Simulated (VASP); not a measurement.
# CdO (Fm-3m) in VASP: single point with PBEsol

Aim: the single point of CdO with PBEsol.

Everything below comes from runs of VASP 6.6.1. Logs are shortened: lines on timing, memory, paths and dates and some standing lists are left out, and cuts for length are marked.

### Step 1. The cell of the first run

Symmetry: Fm-3m, No. 225, cubic system. Conventional cell: a = 4.691 Å, b = 4.691 Å, c = 4.691 Å, α = 90.00°, β = 90.00°, γ = 90.00°. Within 3.1 Å of Cd (site symmetry m-3m) lie 6 O at 2.35 Å. Within 3.1 Å of O (site symmetry m-3m) lie 6 Cd at 2.35 Å.

### Step 2. Single point, PBEsol

The input, INCAR:

```
ALGO = Normal
EDIFF = 1E-6
ENCUT = 700
GGA = PS
GGA_COMPAT = F
ISIF = 2
ISMEAR = -1
LASPH = T
LCHARG = F
LREAL = F
LWAVE = F
NBANDS = 20
NELM = 120
PREC = Accurate
SIGMA = 0.02
```

The input, KPOINTS:

```
k-points
0
Gamma
  8 8 8
```

The input, POSCAR:

```
CdO
1.0
    0.0000000000      2.3453332157      2.3453332157
    2.3453332157      0.0000000000      2.3453332157
    2.3453332157      2.3453332157      0.0000000000
Cd O
1 1
Direct
    0.0000000000      0.0000000000      0.0000000000
    0.5000000000      0.5000000000      0.5000000000
```

Potentials or basis: VASP PAW PBE potentials, release 64 (Cd_sv_GW, O).

The run is started by

```sh
> cat potpaw_PBE.64/Cd_sv_GW/POTCAR potpaw_PBE.64/O/POTCAR > POTCAR
> mpirun -np 1 vasp_std > vasp.out
```

OUTCAR:

```text
EDIFF = 1E-6
   ENCUT = 700
   GGA = PS
   ISIF = 2
   ISMEAR = -1
   LASPH = T
   LREAL = F
   NELM = 120
   PREC = Accurate

 ion  position               nearest neighbor table
   1  0.000  0.000  0.000-
   2  0.500  0.500  0.500-

  LATTYP: Found a face centered cubic cell.
 ALAT       =     4.6906664314

  Lattice vectors:

 A1 = (   0.0000000000,   2.3453332157,   2.3453332157)
 A2 = (   2.3453332157,   0.0000000000,   2.3453332157)
 A3 = (   2.3453332157,   2.3453332157,   0.0000000000)

Analysis of symmetry for initial positions (statically):
=====================================================================
 Subroutine PRICEL returns:
 Original cell was already a primitive cell.

 Routine SETGRP: Setting up the symmetry group for a
 face centered cubic supercell.

 Subroutine GETGRP returns: Found 48 space group operations
 (whereof 48 operations were pure point group operations)
 out of a pool of 48 trial point group operations.

The static configuration has the point symmetry O_h .

Analysis of symmetry for dynamics (positions and initial velocities):
=====================================================================
 Subroutine PRICEL returns:
 Original cell was already a primitive cell.

 Routine SETGRP: Setting up the symmetry group for a
 face centered cubic supercell.

 Subroutine GETGRP returns: Found 48 space group operations
 (whereof 48 operations were pure point group operations)
 out of a pool of 48 trial point group operations.

The dynamic configuration has the point symmetry O_h .

 Subroutine INISYM returns: Found 48 space group operations
 (whereof 48 operations are pure point group operations),
 and found     1 'primitive' translations

----------------------------------------------------------------------------------------

                                     Primitive cell

  volume of cell :      25.8014

  direct lattice vectors                    reciprocal lattice vectors
     0.000000000  2.345333216  2.345333216    -0.213189323  0.213189323  0.213189323
     2.345333216  0.000000000  2.345333216     0.213189323 -0.213189323  0.213189323
     2.345333216  2.345333216  0.000000000     0.213189323  0.213189323 -0.213189323

  length of vectors
     3.316802042  3.316802042  3.316802042     0.369254739  0.369254739  0.369254739

  position of ions in fractional coordinates (direct lattice)
     0.000000000  0.000000000  0.000000000
     0.500000000  0.500000000  0.500000000

  ion indices of the primitive-cell ions
   primitive index   ion index
                 1           1
                 2           2

----------------------------------------------------------------------------------------

 KPOINTS: k-points

Automatic generation of k-mesh.
 Grid dimensions read from file:
 generate k-points for:    8    8    8

 Generating k-lattice:

  Cartesian coordinates                     Fractional coordinates (reciprocal lattice)
    -0.026648665  0.026648665  0.026648665     0.125000000  0.000000000  0.000000000
     0.026648665 -0.026648665  0.026648665     0.000000000  0.125000000  0.000000000
     0.026648665  0.026648665 -0.026648665     0.000000000  0.000000000  0.125000000

  Length of vectors
     0.046156842  0.046156842  0.046156842

  Shift w.r.t. Gamma in fractional coordinates (k-lattice)
     0.000000000  0.000000000  0.000000000

 Subroutine IBZKPT returns following result:
 ===========================================

 Found     29 irreducible k-points:

 Following reciprocal coordinates:
            Coordinates               Weight
  0.000000  0.000000  0.000000      1.000000
  0.125000  0.000000  0.000000      8.000000
  0.250000  0.000000  0.000000      8.000000
  0.375000  0.000000  0.000000      8.000000
  0.500000  0.000000  0.000000      4.000000
  0.125000  0.125000  0.000000      6.000000
[... 16 lines left out ...]
  0.500000  0.250000  0.125000     48.000000
 -0.375000  0.250000  0.125000     24.000000
 [... further k-points ...]
   k-points           NKPTS =     29   k-points in BZ     NKDIM =     29   number of bands    NBANDS=     20
   number of dos      NEDOS =    301   number of ions     NIONS =      2
   total plane-waves  NPLWV =  27000
   dimension x,y,z NGX =    30 NGY =   30 NGZ =   30
   dimension x,y,z NGXF=    60 NGYF=   60 NGZF=   60
   ions per type =               1   1
   NGX,Y,Z   is equivalent  to a cutoff of  15.04, 15.04, 15.04 a.u.
   NGXF,Y,Z  is equivalent  to a cutoff of  30.07, 30.07, 30.07 a.u.
 SYSTEM =  unknown system
   PREC   = accura    normal or accurate (medium, high low for compatibility)
   ISTART =      0    job   : 0-new  1-cont  2-samecut
   ICHARG =      2    charge: 1-file 2-atom 10-const
   ISPIN  =      1    spin polarized calculation?
   LNONCOLLINEAR =      F non collinear calculations
   LSORBIT =      F    spin-orbit coupling
   LASPH  =      T    aspherical Exc in radial PAW
   ENCUT  =  700.0 eV  51.45 Ry    7.17 a.u.   7.16  7.16  7.16*2*pi/ulx,y,z
   NELM   =    120;   NELMIN=  2; NELMDL= -5     # of ELM steps
   EDIFF  = 0.1E-05   stopping-criterion for ELM
   LREAL  =      F    real-space projection
   EDIFFG = 0.1E-04   stopping-criterion for IOM
   NSW    =      0    number of steps for IOM
   IBRION =     -1    ionic relax: 0-MD 1-quasi-New 2-CG
   NFREE  =      0    steps in history (QN), initial steepest desc. (CG)
   ISIF   =      2    stress and relaxation
   ISYM   =      2    0-nonsym 1-usesym 2-fastsym
   POTIM  = 0.5000    time-step for ionic-motion
   TEBEG  =    0.0;   TEEND  =   0.0 temperature during run
   PSTRESS=    0.0 pullay stress
   NELECT =      26.0000    total number of electrons
   NUPDOWN=      -1.0000    fix difference up-down
   EMIN   =  10.00;   EMAX   =-10.00  energy-range for DOS
   EFERMI =   0.00;   METHOD = LEGACY
   ISMEAR =    -1;   SIGMA  =   0.02  broadening in eV -4-tet -1-fermi 0-gaus
   EFERMI_NEDOS =   21; number of points for ismear=-14 and -15
   IALGO  =     38    algorithm
   IMIX   =      4    mixing-type and parameters
     AMIX     =   0.40;   BMIX     =  1.00
     AMIX_MAG =   1.60;   BMIX_MAG =  1.00
  volume/ion in A,a.u.               =      12.90        87.06
  Fermi-wavevector in a.u.,A,eV,Ry     =   1.641288  3.101584 36.651721  2.693825
  Thomas-Fermi vector in A             =   2.731783
   LORBIT       =      0    0 simple, 1 ext, 2 COOP (PROOUT), +10 PAW based schemes
   GGA     = PS    functional components
   LHFCALC =     F    Hartree Fock is set to
   AEXX    =    0.0000 exact exchange contribution
   IVDW    =     0    specifies the selected vdW correction
   LEPSILON=     F    determine dielectric tensor
   LRPA    =     F    only Hartree local field effects (RPA)
 non-spin polarized calculation
  energy-cutoff  :      700.00
  volume of cell :       25.80
 maximum number of plane-waves:      1106
 NGX is ok and might be reduce to    30

 number of electron      25.9999997 magnetization

 Free energy of the ion-electron system (eV)
  ---------------------------------------------------
  ext. energy  EPLUGINS =         0.00000000
  ---------------------------------------------------
  free energy    TOTEN  =        -8.62574341 eV

  energy without entropy =       -8.62545713  energy(sigma->0) =       -8.62560027

 E-fermi :   4.9426     XC(G=0): -12.2222

 val. band max:        4.8997688790   @ k =   0.5000   0.0000   0.0000
 cond. band min:       5.7801044333   @ k =   0.1250   0.0000   0.0000
 fundamental gap:      0.8803355543
 Fermi energy:         4.9425852467

 k-point     1 :       0.0000    0.0000    0.0000
  band No.  band energies     occupation
      1     -95.3965      2.00000
      2     -56.5043      2.00000
      3     -56.5043      2.00000
      4     -56.5043      2.00000
      5     -12.4579      2.00000
      6      -1.7709      2.00000
[... 12 lines left out ...]
     19      23.0655      0.00000
     20      23.0655      0.00000

 k-point     2 :       0.1250    0.0000    0.0000
  band No.  band energies     occupation
      1     -95.3963      2.00000
      2     -56.5068      2.00000
      3     -56.5047      2.00000
      4     -56.5047      2.00000
      5     -12.3475      2.00000
      6      -1.8426      2.00000
[... 12 lines left out ...]
     19      23.4078      0.00000
     20      23.4078      0.00000

 k-point     3 :       0.2500    0.0000    0.0000
  band No.  band energies     occupation
      1     -95.3959      2.00000
      2     -56.5130      2.00000
      3     -56.5056      2.00000
      4     -56.5056      2.00000
      5     -12.0671      2.00000
      6      -2.1282      2.00000
[... 12 lines left out ...]
     19      24.2729      0.00000
     20      24.2729      0.00000

 k-point     4 :       0.3750    0.0000    0.0000
  band No.  band energies     occupation
      1     -95.3956      2.00000
      2     -56.5191      2.00000
      3     -56.5066      2.00000
      4     -56.5066      2.00000
      5     -11.7632      2.00000
      6      -2.5771      2.00000
[... 12 lines left out ...]
     19      25.6031      0.00000
     20      25.6032      0.00000

 k-point     5 :       0.5000    0.0000    0.0000
  band No.  band energies     occupation
      1     -95.3954      2.00000
      2     -56.5217      2.00000
      3     -56.5070      2.00000
      4     -56.5070      2.00000
      5     -11.6290      2.00000
      6      -2.8015      2.00000
[... 12 lines left out ...]
     19      25.4160      0.00000
     20      26.8329      0.00000
[... 353 lines left out ...]
      6      -2.2507      2.00000
[... 12 lines left out ...]
     19      27.9978      0.00000
     20      29.1016      0.00000

 k-point    22 :       0.3750    0.2500    0.1250
  band No.  band energies     occupation
      1     -95.3957      2.00000
      2     -56.5145      2.00000
      3     -56.5089      2.00000
      4     -56.5068      2.00000
      5     -11.9265      2.00000
      6      -2.2563      2.00000
[... 12 lines left out ...]
     19      25.9353      0.00000
     20      26.6438      0.00000

 k-point    23 :       0.5000    0.2500    0.1250
  band No.  band energies     occupation
      1     -95.3954      2.00000
      2     -56.5179      2.00000
      3     -56.5109      2.00000
      4     -56.5079      2.00000
      5     -11.7348      2.00000
      6      -2.3380      2.00000
[... 12 lines left out ...]
     19      25.3007      0.00000
     20      26.7104      0.00000

 k-point    24 :      -0.3750    0.2500    0.1250
  band No.  band energies     occupation
      1     -95.3953      2.00000
      2     -56.5194      2.00000
      3     -56.5114      2.00000
      4     -56.5085      2.00000
      5     -11.6534      2.00000
      6      -2.4182      2.00000
[... 12 lines left out ...]
     19      24.1769      0.00000
     20      27.2842      0.00000

 [... further k-points ...]

------------------------ aborting loop because EDIFF is reached ----------------------------------------

  FORCE on cell =-STRESS in cart. coord.  units (eV):
  Direction    XX          YY          ZZ          XY          YZ          ZX
  --------------------------------------------------------------------------------------
  -------------------------------------------------------------------------------------
  Total       -0.0316929     -0.0316929     -0.0316929     -0.0000000      0.0000000      0.0000000
  in kB       -1.9680173     -1.9680173     -1.9680173     -0.0000000      0.0000000      0.0000000
  external PRESSURE =      -1.9680173 kB  Pullay stress =       0.0000000 kB

 VOLUME and BASIS-vectors are now :
 -----------------------------------------------------------------------------
  energy-cutoff  :      700.00
  volume of cell :       25.80
      direct lattice vectors                 reciprocal lattice vectors
     0.000000000  2.345333216  2.345333216    -0.213189323  0.213189323  0.213189323
     2.345333216  0.000000000  2.345333216     0.213189323 -0.213189323  0.213189323
     2.345333216  2.345333216  0.000000000     0.213189323  0.213189323 -0.213189323

 POSITION                                       TOTAL-FORCE (eV/Angst)
 -----------------------------------------------------------------------------------
      0.00000      0.00000      0.00000         0.000000      0.000000     -0.000000
      2.34533      2.34533      2.34533        -0.000000     -0.000000      0.000000
 -----------------------------------------------------------------------------------
    total drift:                               -0.000000      0.000000      0.000000

  FREE ENERGIE OF THE ION-ELECTRON SYSTEM (eV)
  ---------------------------------------------------
  free  energy   TOTEN  =        -8.6257434092 eV

  energy  without entropy=       -8.6254571336  energy(sigma->0) =       -8.62560027
```

Run time: 22 s. Hardware: 1 thread of AMD EPYC 7R13 (Zen 3), shared host; peak memory 0.16 GiB.

Results:

* Free energy: -8.6257 eV
* Pressure: -0.2 GPa
* Band gap on the k mesh: zero (bands 13 and 14 overlap by 0.51 eV)

Levels at points of the mesh, in eV from the Fermi level:
```tsv
k point	band 10	band 11	band 12	band 13	band 14	band 15	band 16	band 17
(0.00, 0.00, 0.00)	-6.41	-1.46	-1.46	-1.46	-0.55	14.26	16.88	16.88
(0.50, 0.00, 0.00)	-6.14	-3.88	-0.04	-0.04	4.24	7.25	11.71	11.71
(0.50, 0.50, 0.00)	-5.68	-4.49	-2.44	-2.44	3.77	8.38	11.04	13.18
```

Caveat: semilocal functionals underestimate gaps, and a narrow one can read as zero; the PAW data sets were made with another functional, which shifts forces and pressure a little.

The gap in the log of VASP goes by the Fermi energy; the results here count the filled bands.